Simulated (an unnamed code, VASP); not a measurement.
## Two plane-wave programs on CoPt2O2

The input INCAR:

```
  PREC = Accurate
  ENCUT = 520
  EDIFF = 1E-6
  ISMEAR = -1
  SIGMA = 0.05
  LREAL = False
  LASPH = True
  NELM = 150
  ALGO = Normal
  ISIF = 2
  LWAVE = False
  LCHARG = False
  LNONCOLLINEAR = True
  MAGMOM = 0 0 0 0 0 0 0 0 0 0 0 0 1.155 1.155 1.155
  LORBIT = 11
  LSORBIT = True
  GGA_COMPAT = False
  LORBMOM = True
  LMAXMIX = 4
  LDIPOL = True
  IDIPOL = 3
  DIPOL = 0.5 0.5 0.500
  GGA = PE
  NBANDS = 56
```

KPOINTS

```
regular mesh
0
Gamma
  11 11 1
```

Contents of POSCAR:

```
CoPt2O2
1.0
    2.8245398345      0.0000000000      0.0000000000
   -1.4122699173      2.4461232507      0.0000000000
    0.0000000000      0.0000000000     20.9393891094
Pt O Co
2 2 1
Direct
    0.6666666667      0.3333333333      0.3581766383
    0.3333333333      0.6666666667      0.6418233617
    0.6666666667      0.3333333333      0.4536895923
    0.3333333333      0.6666666667      0.5463104077
    0.0000000000      0.0000000000      0.5000000000
```

input.yaml

```yaml
crystal:
  lattice:
    - [2.8245398345, 0.0, 0.0]
    - [-1.4122699173, 2.4461232507, 0.0]
    - [0.0, 0.0, 20.9393891094]
  atoms:
    - { symbol: Pt, position: [0.6666666667, 0.3333333333, 0.3581766383] }
    - { symbol: O, position: [0.6666666667, 0.3333333333, 0.4536895923] }
    - { symbol: Co, position: [0.0, 0.0, 0.5], spin: 2.001, spin_axis: [1.155, 1.155, 1.155] }
    - { symbol: O, position: [0.3333333333, 0.6666666667, 0.5463104077] }
    - { symbol: Pt, position: [0.3333333333, 0.6666666667, 0.6418233617] }
hamiltonian:
  xc: pbe
  pseudopotentials: { kind: paw_fr }
magnetization:
  noncollinear: true
  spin_orbit: true
kpoints:
  mp_grid: { grid: [11, 11, 1] }
  band_path:
    path:
      - [0.0, 0.0, 0.0]
      - [0.5, 0.0, 0.0]
      - [0.3333333333, 0.3333333333, 0.0]
      - [0.0, 0.0, 0.0]
    npoints: 14
scf:
  occupations: { method: fermi_dirac, width: 0.05 }
  n_extra_bands: 12
output:
  forces: true
  eigenvalues: true
  fatbands: false
efield:
  axis: 3
  dipole_correction: true
  ramp_width: 0.04
```

Alike in both runs: functional PBE; k mesh 11 × 11 × 1; occupations fermi-dirac, width 0.05 eV; non-collinear spin, spin-orbit coupling.

|  | VASP | unnamed code |
| --- | --- | --- |
| version | VASP 6.6.1 | unnamed code |
| potentials or method | VASP PAW PBE potentials, release 64 (Pt, O, Co) | unnamed-code PAW |
| plane-wave cutoff (eV) | 520 | 420 |
| valence electrons in the cell | 41 | 65 |
| task | single point | band structure |

```tsv
	VASP	unnamed code	unnamed code less VASP
rms of the force components (eV/Å)	0.371	0.362	-0.0086
net moment per atom (μB)	0.23	0.22	-0.005
```

With one functional, cell and mesh, what is left measures potentials, basis and numerics. VASP's potentials hold 41 valence electrons a cell and the unnamed code's 65, so a difference there can come from the potentials and not from the codes.

Run times:

- unnamed code: 8.0 min of wall time on 4 threads of an Arm Neoverse V2, started by `dft run input.yaml --threads 4 --pin off --max-ram 11264MiB --backend cpu --events-out ev --progress --plain --runs-dir out`.

Each run was timed once on a host shared with other jobs, which can slow it. A time includes anything else that the run computed. The unnamed code was a development build. These times show the scale of the cost.
